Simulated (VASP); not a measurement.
# HgTe (I-4m2) in VASP: relaxation of the atoms with PBE

Aim: the relaxation of the atoms of HgTe with PBE.

Program: VASP 6.6.1. These are calculated values, not measurements. Logs are shortened: lines on timing, memory, paths and dates and some standing lists are left out, and cuts for length are marked.

**1. The cell of the first run**

It takes space group I-4m2 (No. 119, tetragonal). The conventional cell has a = 4.559 Å, b = 4.559 Å, c = 6.254 Å, α = 90.00°, β = 90.00°, γ = 90.00°. Hg (site symmetry -4m2) has 4 Te at 2.76 Å within 3.6 Å. Within 3.6 Å of Te (site symmetry -4m2) lie 4 Hg at 2.76 Å.

**2. Relaxation of the atoms, PBE (z stretched by -3 %)**

INCAR

```
PREC = Accurate
ENCUT = 520
EDIFF = 1E-6
ISMEAR = -1
SIGMA = 0.05
LREAL = F
LASPH = T
NELM = 60
ALGO = Normal
ISIF = 2
LWAVE = F
LCHARG = F
GGA = PE
IBRION = 2
NSW = 80
EDIFFG = -0.02
KPAR = 4
```

KPOINTS

```
Automatic mesh
0
Gamma
  13 13 13
```

POSCAR

```
HgTe
1.0
    0.0000000000      3.2235000000      3.1267950000
    3.2235000000      0.0000000000      3.1267950000
    3.2235000000      3.2235000000      0.0000000000
Hg Te
1 1
Direct
    0.0000000000      0.0000000000      0.0000000000
    0.2500000000      0.2500000000      0.2500000000
```

Potentials or basis: VASP PAW PBE potentials, release 64 (Hg, Te).

Run with:

```
> cat potpaw_PBE.64/Hg/POTCAR potpaw_PBE.64/Te/POTCAR > POTCAR
> mpirun -np 4 vasp_std > vasp.out
```

OUTCAR:

```text
PREC = Accurate
   ENCUT = 520
   EDIFF = 1E-6
   ISMEAR = -1
   LREAL = F
   LASPH = T
   NELM = 60
   ISIF = 2
   GGA = PE
   IBRION = 2
   NSW = 80
   EDIFFG = -0.02

 ion  position               nearest neighbor table
   1  0.000  0.000  0.000-   2 2.76   2 2.76   2 2.76   2 2.76
   2  0.250  0.250  0.250-   1 2.76   1 2.76   1 2.76   1 2.76

  LATTYP: Found a body centered tetragonal cell.
 ALAT       =     4.5587174183
 C/A-ratio  =     1.3717871555

  Lattice vectors:

 A1 = (   0.0000000000,  -3.2235000000,  -3.1267950000)
 A2 = (   0.0000000000,   3.2235000000,  -3.1267950000)
 A3 = (   3.2235000000,   0.0000000000,   3.1267950000)

Analysis of symmetry for initial positions (statically):
=====================================================================
 Subroutine PRICEL returns:
 Original cell was already a primitive cell.

 Routine SETGRP: Setting up the symmetry group for a
 body centered tetragonal supercell.

 Subroutine GETGRP returns: Found  8 space group operations
 (whereof  8 operations were pure point group operations)
 out of a pool of 16 trial point group operations.

The static configuration has the point symmetry D_2d.

Analysis of symmetry for dynamics (positions and initial velocities):
=====================================================================
 Subroutine PRICEL returns:
 Original cell was already a primitive cell.

 Routine SETGRP: Setting up the symmetry group for a
 body centered tetragonal supercell.

 Subroutine GETGRP returns: Found  8 space group operations
 (whereof  8 operations were pure point group operations)
 out of a pool of 16 trial point group operations.

The dynamic configuration has the point symmetry D_2d.

 Subroutine INISYM returns: Found  8 space group operations
 (whereof  8 operations are pure point group operations),
 and found     1 'primitive' translations

----------------------------------------------------------------------------------------

                                     Primitive cell

  volume of cell :      64.9808

  direct lattice vectors                    reciprocal lattice vectors
     0.000000000  3.223500000  3.126795000    -0.155110904  0.155110904  0.159908149
     3.223500000  0.000000000  3.126795000     0.155110904 -0.155110904  0.159908149
     3.223500000  3.223500000  0.000000000     0.155110904  0.155110904 -0.159908149

  length of vectors
     4.490857293  4.490857293  4.558717418     0.271457918  0.271457918  0.271457918

  position of ions in fractional coordinates (direct lattice)
     0.000000000  0.000000000  0.000000000
     0.250000000  0.250000000  0.250000000

  ion indices of the primitive-cell ions
   primitive index   ion index
                 1           1
                 2           2

----------------------------------------------------------------------------------------

 KPOINTS: Automatic mesh

Automatic generation of k-mesh.
 Grid dimensions read from file:
 generate k-points for:   13   13   13

 Generating k-lattice:

  Cartesian coordinates                     Fractional coordinates (reciprocal lattice)
    -0.011931608  0.011931608  0.012300627     0.076923077  0.000000000  0.000000000
     0.011931608 -0.011931608  0.012300627     0.000000000  0.076923077  0.000000000
     0.011931608  0.011931608 -0.012300627     0.000000000  0.000000000  0.076923077

  Length of vectors
     0.020881378  0.020881378  0.020881378

  Shift w.r.t. Gamma in fractional coordinates (k-lattice)
     0.000000000  0.000000000  0.000000000

 Subroutine IBZKPT returns following result:
 ===========================================

 Found    196 irreducible k-points:

 Following reciprocal coordinates:
            Coordinates               Weight
  0.000000  0.000000  0.000000      1.000000
  0.076923  0.000000  0.000000      8.000000
  0.153846 -0.000000  0.000000      8.000000
  0.230769 -0.000000  0.000000      8.000000
  0.307692 -0.000000  0.000000      8.000000
  0.384615 -0.000000  0.000000      8.000000
[... 16 lines left out ...]
  0.384615  0.153846  0.000000      8.000000
  0.461538  0.153846  0.000000      8.000000
 [... further k-points ...]
   k-points           NKPTS =    196   k-points in BZ     NKDIM =    196   number of bands    NBANDS=     13
   number of dos      NEDOS =    301   number of ions     NIONS =      2
   total plane-waves  NPLWV =  46656
   dimension x,y,z NGX =    36 NGY =   36 NGZ =   36
   dimension x,y,z NGXF=    72 NGYF=   72 NGZF=   72
   ions per type =               1   1
   NGX,Y,Z   is equivalent  to a cutoff of  13.33, 13.33, 13.13 a.u.
   NGXF,Y,Z  is equivalent  to a cutoff of  26.65, 26.65, 26.26 a.u.
 SYSTEM =  unknown system
   PREC   = accura    normal or accurate (medium, high low for compatibility)
   ISTART =      0    job   : 0-new  1-cont  2-samecut
   ICHARG =      2    charge: 1-file 2-atom 10-const
   ISPIN  =      1    spin polarized calculation?
   LNONCOLLINEAR =      F non collinear calculations
   LSORBIT =      F    spin-orbit coupling
   LASPH  =      T    aspherical Exc in radial PAW
   ENCUT  =  520.0 eV  38.22 Ry    6.18 a.u.   8.35  8.35  8.48*2*pi/ulx,y,z
   NELM   =     60;   NELMIN=  2; NELMDL= -5     # of ELM steps
   EDIFF  = 0.1E-05   stopping-criterion for ELM
   LREAL  =      F    real-space projection
   EDIFFG = -.2E-01   stopping-criterion for IOM
   NSW    =     80    number of steps for IOM
   IBRION =      2    ionic relax: 0-MD 1-quasi-New 2-CG
   NFREE  =      1    steps in history (QN), initial steepest desc. (CG)
   ISIF   =      2    stress and relaxation
   ISYM   =      2    0-nonsym 1-usesym 2-fastsym
   POTIM  = 0.5000    time-step for ionic-motion
   TEBEG  =    0.0;   TEEND  =   0.0 temperature during run
   PSTRESS=    0.0 pullay stress
   NELECT =      18.0000    total number of electrons
   NUPDOWN=      -1.0000    fix difference up-down
   EMIN   =  10.00;   EMAX   =-10.00  energy-range for DOS
   EFERMI =   0.00;   METHOD = LEGACY
   ISMEAR =    -1;   SIGMA  =   0.05  broadening in eV -4-tet -1-fermi 0-gaus
   EFERMI_NEDOS =   21; number of points for ismear=-14 and -15
   IALGO  =     38    algorithm
   IMIX   =      4    mixing-type and parameters
     AMIX     =   0.40;   BMIX     =  1.00
     AMIX_MAG =   1.60;   BMIX_MAG =  1.00
  volume/ion in A,a.u.               =      32.49       219.26
  Fermi-wavevector in a.u.,A,eV,Ry     =   1.067179  2.016677 15.495291  1.138872
  Thomas-Fermi vector in A             =   2.202787
   LORBIT       =      0    0 simple, 1 ext, 2 COOP (PROOUT), +10 PAW based schemes
   GGA     = PE    functional components
   LHFCALC =     F    Hartree Fock is set to
   AEXX    =    0.0000 exact exchange contribution
   IVDW    =     0    specifies the selected vdW correction
   LEPSILON=     F    determine dielectric tensor
   LRPA    =     F    only Hartree local field effects (RPA)
 conjugate gradient relaxation of ions
 non-spin polarized calculation
  energy-cutoff  :      520.00
  volume of cell :       64.98
 maximum number of plane-waves:      1774
 NGX is ok and might be reduce to    36

 number of electron      17.9999998 magnetization

 Free energy of the ion-electron system (eV)
  ---------------------------------------------------
  ext. energy  EPLUGINS =         0.00000000
  ---------------------------------------------------
  free energy    TOTEN  =        -3.50814051 eV

  energy without entropy =       -3.50794968  energy(sigma->0) =       -3.50804509

 E-fermi :   3.6290     XC(G=0):  -8.9215

 val. band max:        3.5808887906   @ k =   0.0000   0.0000   0.0000
 cond. band min:       3.9606870960   @ k =   0.0769   0.0000   0.0000
 fundamental gap:      0.3797983054
 Fermi energy:         3.6289734134

 k-point     1 :       0.0000    0.0000    0.0000
  band No.  band energies     occupation
      1      -8.7575      2.00000
      2      -4.0734      2.00000
      3      -4.0734      2.00000
      4      -4.0661      2.00000
      5      -3.5062      2.00000
      6      -3.4825      2.00000
      7       2.8816      2.00000
      8       3.4775      1.90785
      9       3.4775      1.90785
     10       3.5809      1.44692
     11       7.6761      0.00000
     12       7.6774      0.00000
     13       7.6774      0.00000

 k-point     2 :       0.0769    0.0000    0.0000
  band No.  band energies     occupation
      1      -8.7252      2.00000
      2      -4.0651      2.00000
      3      -4.0643      2.00000
      4      -4.0555      2.00000
      5      -3.5069      2.00000
      6      -3.4841      2.00000
      7       2.2452      2.00000
      8       3.3980      1.98049
      9       3.4704      1.91952
     10       3.9607      0.00263
     11       7.5969      0.00000
     12       7.7758      0.00000
     13       7.7878      0.00000

 k-point     3 :       0.1538   -0.0000    0.0000
  band No.  band energies     occupation
      1      -8.6337      2.00000
      2      -4.0401      2.00000
      3      -4.0381      2.00000
      4      -4.0215      2.00000
      5      -3.5074      2.00000
      6      -3.4875      2.00000
      7       1.2859      2.00000
      8       3.1935      1.99967
      9       3.2808      1.99811
     10       4.3310      0.00000
     11       7.7016      0.00000
     12       8.0130      0.00000
     13       8.0568      0.00000

 k-point     4 :       0.2308   -0.0000    0.0000
  band No.  band energies     occupation
      1      -8.4998      2.00000
      2      -4.0084      2.00000
      3      -4.0016      2.00000
      4      -3.9420      2.00000
      5      -3.5043      2.00000
      6      -3.4891      2.00000
      7       0.2877      2.00000
      8       2.9345      2.00000
      9       3.0391      1.99998
     10       4.4149      0.00000
     11       8.1805      0.00000
     12       8.2552      0.00000
     13       8.4132      0.00000

 k-point     5 :       0.3077   -0.0000    0.0000
  band No.  band energies     occupation
      1      -8.3509      2.00000
      2      -3.9787      2.00000
      3      -3.9676      2.00000
      4      -3.7873      2.00000
      5      -3.4949      2.00000
      6      -3.4856      2.00000
      7      -0.6672      2.00000
      8       2.6859      2.00000
      9       2.8072      2.00000
     10       4.3527      0.00000
     11       8.3932      0.00000
     12       8.4915      0.00000
     13       9.1503      0.00000
[... 257 lines left out ...]
 k-point    22 :       0.3077    0.1538    0.0000
  band No.  band energies     occupation
      1      -8.3542      2.00000
      2      -3.9912      2.00000
      3      -3.9344      2.00000
      4      -3.8740      2.00000
      5      -3.4984      2.00000
      6      -3.4732      2.00000
      7      -0.1659      2.00000
      8       2.1940      2.00000
      9       2.2314      2.00000
     10       5.3567      0.00000
     11       7.0267      0.00000
     12       9.0550      0.00000
     13       9.2040      0.00000

 k-point    23 :       0.3846    0.1538    0.0000
  band No.  band energies     occupation
      1      -8.2213      2.00000
      2      -3.9520      2.00000
      3      -3.9083      2.00000
      4      -3.7340      2.00000
      5      -3.4652      2.00000
      6      -3.4490      2.00000
      7      -0.9872      2.00000
      8       1.8913      2.00000
      9       2.0685      2.00000
     10       5.3244      0.00000
     11       7.5176      0.00000
     12       9.1511      0.00000
     13       9.2427      0.00000

 k-point    24 :       0.4615    0.1538    0.0000
  band No.  band energies     occupation
      1      -8.1199      2.00000
      2      -3.9258      2.00000
      3      -3.8955      2.00000
      4      -3.5981      2.00000
      5      -3.4634      2.00000
      6      -3.2985      2.00000
      7      -1.7009      2.00000
      8       1.6338      2.00000
      9       2.0126      2.00000
     10       5.2648      0.00000
     11       7.8580      0.00000
     12       9.1540      0.00000
     13       9.5981      0.00000

 [... further k-points ...]

------------------------ aborting loop because EDIFF is reached ----------------------------------------

  FORCE on cell =-STRESS in cart. coord.  units (eV):
  Direction    XX          YY          ZZ          XY          YZ          ZX
  --------------------------------------------------------------------------------------
  -------------------------------------------------------------------------------------
  Total        2.3511265      2.3511265      2.4695084      0.0000000      0.0000000     -0.0000000
  in kB       57.9698024     57.9698024     60.8886497      0.0000000      0.0000000     -0.0000000
  external PRESSURE =      58.9427515 kB  Pullay stress =       0.0000000 kB

 VOLUME and BASIS-vectors are now :
 -----------------------------------------------------------------------------
  energy-cutoff  :      520.00
  volume of cell :       64.98
      direct lattice vectors                 reciprocal lattice vectors
     0.000000000  3.223500000  3.126795000    -0.155110904  0.155110904  0.159908149
     3.223500000  0.000000000  3.126795000     0.155110904 -0.155110904  0.159908149
     3.223500000  3.223500000  0.000000000     0.155110904  0.155110904 -0.159908149

 POSITION                                       TOTAL-FORCE (eV/Angst)
 -----------------------------------------------------------------------------------
      0.00000      0.00000      0.00000         0.000000      0.000000     -0.000000
      1.61175      1.61175      1.56340        -0.000000     -0.000000      0.000000
 -----------------------------------------------------------------------------------
    total drift:                               -0.000000     -0.000000      0.000000

  FREE ENERGIE OF THE ION-ELECTRON SYSTEM (eV)
  ---------------------------------------------------
  free  energy   TOTEN  =        -3.5081405123 eV

  energy  without entropy=       -3.5079496777  energy(sigma->0) =       -3.50804509

 reached required accuracy - stopping structural energy minimisation
```

Run time: 42 s. Hardware: 4 MPI ranks of Oxide Virtual Turin-like, shared host; peak memory 0.32 GiB.

Results:

```yaml
Free_energy: -3.5081 eV
Pressure_after_relaxing: 5.9 GPa
Band_gap_on_the_k_mesh: 0.10 eV
```

Final structure:
```yaml
crystal:
  lattice:
    - [0.00000, 3.22350, 3.12679]
    - [3.22350, 0.00000, 3.12679]
    - [3.22350, 3.22350, 0.00000]
  atoms:
    - { symbol: Hg, position: [0.00000, 0.00000, 0.00000] }
    - { symbol: Te, position: [0.25000, 0.25000, 0.25000] }
```

Caveat: the cell differs from its parent crystal (z stretched by -3 %); the smearing spreads over this small gap; spin-orbit coupling is left out, which moves the levels of the heavy elements. A k mesh can miss the band edges.

The gap in the log of VASP goes by the Fermi energy; the results here count the filled bands.